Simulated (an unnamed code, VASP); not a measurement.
# ReMo7S16 in VASP and in the unnamed code

INCAR

```
ALGO = Normal
EDIFF = 1E-6
ENCUT = 520
GGA = PS
ISIF = 2
ISMEAR = 0
ISPIN = 2
LASPH = True
LCHARG = False
LDAU = True
LDAUJ = 0 0 0
LDAUL = 2 -1 -1
LDAUPRINT = 1
LDAUTYPE = 2
LDAUU = 2 0 0
LMAXMIX = 4
LORBIT = 11
LREAL = Auto
LUSENCCL = False
LWAVE = False
MAGMOM = 0 0 0 0 0 0 0 0 0 0 0 0 0 0 0 0 0 0 0 0 0 0 0 0
NBANDS = 122
NELM = 150
PREC = Accurate
SIGMA = 0.05
```

KPOINTS

```
k-points
0
Gamma
  3 3 2
```

File POSCAR:

```
ReMo7S16
1.0
    6.3379961000      0.0000000000      0.0000000000
   -3.1689980000      5.4888656000      0.0000000000
    0.0000000000      0.0000000000     12.3240000000
Re Mo S
1 7 16
Direct
    0.1666666667      0.3333333333      0.2500000000
    0.1648309489      0.8324154744      0.2500000000
    0.6675845256      0.3351690511      0.2500000000
    0.6675845256      0.8324154744      0.2500000000
    0.3333279472      0.1666720528      0.7500000000
    0.3333279472      0.6666558945      0.7500000000
    0.8333441055      0.1666720528      0.7500000000
    0.8333333333      0.6666666667      0.7500000000
    0.1666666667      0.3333333333      0.6241038936
    0.1667169548      0.8333584774      0.6240794844
    0.6666415226      0.3332830452      0.6240794844
    0.6666415226      0.8333584774      0.6240794844
    0.3321583312      0.1678416688      0.1250631807
    0.3321583312      0.6643166625      0.1250631807
    0.8356833375      0.1678416688      0.1250631807
    0.8333333333      0.6666666667      0.1235096617
    0.1666666667      0.3333333333      0.8758961064
    0.1667169548      0.8333584774      0.8759205156
    0.6666415226      0.3332830452      0.8759205156
    0.6666415226      0.8333584774      0.8759205156
    0.3321583312      0.1678416688      0.3749368193
    0.3321583312      0.6643166625      0.3749368193
    0.8356833375      0.1678416688      0.3749368193
    0.8333333333      0.6666666667      0.3764903383
```

Input for the unnamed code:

```yaml
crystal:
  lattice:
    - [6.3379961, 0.0, 0.0]
    - [-3.168998, 5.4888656, 0.0]
    - [0.0, 0.0, 12.324]
  atoms:
    - { symbol: Re, position: [0.1666666667, 0.3333333333, 0.25], spin: 1.0 }
    - { symbol: Mo, position: [0.1648309489, 0.8324154744, 0.25] }
    - { symbol: Mo, position: [0.6675845256, 0.3351690511, 0.25] }
    - { symbol: Mo, position: [0.6675845256, 0.8324154744, 0.25] }
    - { symbol: Mo, position: [0.3333279472, 0.1666720528, 0.75] }
    - { symbol: Mo, position: [0.3333279472, 0.6666558945, 0.75] }
    - { symbol: Mo, position: [0.8333441055, 0.1666720528, 0.75] }
    - { symbol: Mo, position: [0.8333333333, 0.6666666667, 0.75] }
    - { symbol: S, position: [0.1666666667, 0.3333333333, 0.6241038936] }
    - { symbol: S, position: [0.1667169548, 0.8333584774, 0.6240794844] }
    - { symbol: S, position: [0.6666415226, 0.3332830452, 0.6240794844] }
    - { symbol: S, position: [0.6666415226, 0.8333584774, 0.6240794844] }
    - { symbol: S, position: [0.3321583312, 0.1678416688, 0.1250631807] }
    - { symbol: S, position: [0.3321583312, 0.6643166625, 0.1250631807] }
    - { symbol: S, position: [0.8356833375, 0.1678416688, 0.1250631807] }
    - { symbol: S, position: [0.8333333333, 0.6666666667, 0.1235096617] }
    - { symbol: S, position: [0.1666666667, 0.3333333333, 0.8758961064] }
    - { symbol: S, position: [0.1667169548, 0.8333584774, 0.8759205156] }
    - { symbol: S, position: [0.6666415226, 0.3332830452, 0.8759205156] }
    - { symbol: S, position: [0.6666415226, 0.8333584774, 0.8759205156] }
    - { symbol: S, position: [0.3321583312, 0.1678416688, 0.3749368193] }
    - { symbol: S, position: [0.3321583312, 0.6643166625, 0.3749368193] }
    - { symbol: S, position: [0.8356833375, 0.1678416688, 0.3749368193] }
    - { symbol: S, position: [0.8333333333, 0.6666666667, 0.3764903383] }
basis:
  ecutwfc: 420
  ecutrho_ratio: 4
kpoints:
  mp_grid: { grid: [3, 3, 2] }
hamiltonian:
  xc: pbesol
  hubbard:
    sites:
      - { site: 0, l: d, u_eff: 2.0, starting_ns: [{ spin: up, occupation_matrix: s0up }, { spin: down, occupation_matrix: s0down }] }
    occupation_matrices:
      s0up:
        matrix:
          - [0.97, 0.0, 0.0, 0.0, 0.0]
          - [0.0, 0.02, 0.0, 0.0, 0.0]
          - [0.0, 0.0, 0.97, 0.0, 0.0]
          - [0.0, 0.0, 0.0, 0.02, 0.0]
          - [0.0, 0.0, 0.0, 0.0, 0.02]
      s0down:
        matrix:
          - [0.02, 0.0, 0.0, 0.0, 0.0]
          - [0.0, 0.02, 0.0, 0.0, 0.0]
          - [0.0, 0.0, 0.02, 0.0, 0.0]
          - [0.0, 0.0, 0.0, 0.97, 0.0]
          - [0.0, 0.0, 0.0, 0.0, 0.02]
    ns_hold: { iters: 5 }
scf:
  occupations: { method: gaussian, width: 0.05 }
  lower_state_search: "off"
  max_iter: 150
output:
  forces: true
  stress: true
  eigenvalues: true
  populations: true
  hubbard: { sites: [{ site: 0, l: d }] }
magnetization:
  spin_polarized: true
```

Alike in both runs: task single point; functional PBEsol; k mesh 3 × 3 × 2; occupations gaussian, width 0.05 eV; collinear spin; Hubbard terms Re d U = 2.0 eV.

|  | VASP | unnamed code |
| --- | --- | --- |
| version | VASP 6.6.1 | unnamed code |
| potentials or method | VASP PAW PBE potentials, release 64 (Re, Mo_sv, S) | scalar-relativistic, plane waves, PAW |
| plane-wave cutoff (eV) | 520 | 420 |
| valence electrons in the cell | 201 | 209 |

VASP gave:

- gap on the k mesh at the Fermi level (eV): none
- pressure (GPa): -1.6
- traceless stress, the component that is largest in VASP (GPa): 1.81
- rms of the force components (eV/Å): 0.019

Q: What did the unnamed code give for the same quantities?

A: gap on the k mesh at the Fermi level (eV): none; pressure (GPa): -1.7; traceless stress, the component that is largest in VASP (GPa): 1.79; rms of the force components (eV/Å): 0.002.

VASP's potentials were made for PBE, not for PBEsol. The programs project onto different local orbitals, so the same U acts differently, and such runs can settle in different states. Atom by atom the forces differ by 0.019 eV/Å (rms over components). A gap of «none» marks a metal or a gap that the smearing closes. VASP's potentials hold 201 valence electrons a cell and the unnamed code's 209, so a difference there can come from the potentials and not from the codes. The unnamed code's warnings: filled band counts differ across k points, seeded moment not kept, specified occupation not kept, symmetry narrowed by occupation matrices.

The k mesh is coarse, so the values compare programs but aren't converged. Neither program's run includes spin-orbit coupling.

Cost of the runs:

|  | VASP | unnamed code |
| --- | --- | --- |
| wall time | not given | 16 s |
| run on | 1 MPI rank | 8 threads |
| processor | AMD EPYC 7R13 (Zen 3) | Intel Xeon 6975P-C (Granite Rapids) |
| GPUs | 1 NVIDIA H100 GPU | none |
| launch command | `mpirun -np 1 vasp_std > vasp.out` | `dft run input.yaml --threads 8 --pin off --max-ram 16384MiB --backend cpu --events-out ev --progress --plain --runs-dir out` |

Each time is that of a single run on a host shared with other jobs, which can slow it. A time includes anything else that the run computed. The unnamed code was a development build. These times show the scale of the cost.
